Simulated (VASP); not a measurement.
A run of VASP 6.6.1:

The input INCAR:

```
  PREC = Accurate
  ENCUT = 600
  EDIFF = 1E-6
  ISMEAR = 0
  SIGMA = 0.1
  LREAL = False
  LASPH = True
  NELM = 120
  ALGO = Normal
  ISIF = 2
  LWAVE = False
  LCHARG = False
  GGA = PE
  NBANDS = 14
  GGA_COMPAT = False
```

File KPOINTS:

```
regular mesh
0
Gamma
  6 6 6
```

File POSCAR:

```
HfC
1.0
    0.0000000000      2.3100000000      2.3100000000
    2.3100000000      0.0000000000      2.3100000000
    2.3100000000      2.3100000000      0.0000000000
Hf C
1 1
Direct
    0.0000000000      0.0000000000      0.0000000000
    0.5000000000      0.5000000000      0.5000000000
```

Potentials or basis: VASP PAW PBE potentials, release 64 (Hf_pv, C).

Launch:

```console
$ cat potpaw_PBE.64/Hf_pv/POTCAR potpaw_PBE.64/C/POTCAR > POTCAR
$ mpirun -np 1 vasp_std > vasp.out
```

Hardware: 1 thread of Intel Xeon 8481C, on a shared host.

**Question.** How long does it take, and how much memory?

**Answer.** Wall time 8.2 s on 1 thread of Intel Xeon 8481C, on a shared host, peak memory 0.15 GiB. Counts: scf iterations 12, k points 16.
